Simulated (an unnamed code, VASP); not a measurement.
## Te: VASP beside the unnamed code

```xyz
4
Lattice="4.2566 -2.1194 0.0000 4.2566 2.1194 0.0000 0.0000 0.0000 8.4623" Properties=species:S:1:pos:R:3 pbc="T T T"
Te    4.2566   -1.0597    1.0580
Te    4.2566   -1.0598    5.2892
Te    4.2566    1.0597    7.4043
Te    4.2566    1.0598    3.1731
```

Alike in both runs: functional PBE; k mesh 4 × 4 × 2; occupations gaussian, width 0.1 eV; no spin polarisation.

The unnamed code relaxed the structure, and its values are those at the end. VASP's run is a single point on that final structure, the one shown.

|  | VASP | unnamed code |
| --- | --- | --- |
| version | VASP 6.6.1 | unnamed code |
| potentials or method | VASP PAW PBE potentials, release 64 (Te) | scalar-relativistic, plane waves, PAW |
| plane-wave cutoff (eV) | 520 | 420 |
| valence electrons in the cell | 24 | 64 |

|  | VASP | unnamed code | unnamed code less VASP |
| --- | --- | --- | --- |
| gap on the k mesh at the Fermi level (eV) | none | none | - |
| pressure (GPa) | 0.2 | 0.2 | +0.04 |

A gap of «none» marks a metal or a gap that the smearing closes. The functional is the same, so the differences come from potentials, cutoffs and numerics. VASP's potentials hold 24 valence electrons a cell and the unnamed code's 64, so a difference there can come from the potentials and not from the codes.

The k mesh is coarse, so the values compare programs but aren't converged. Neither program's run includes spin-orbit coupling.
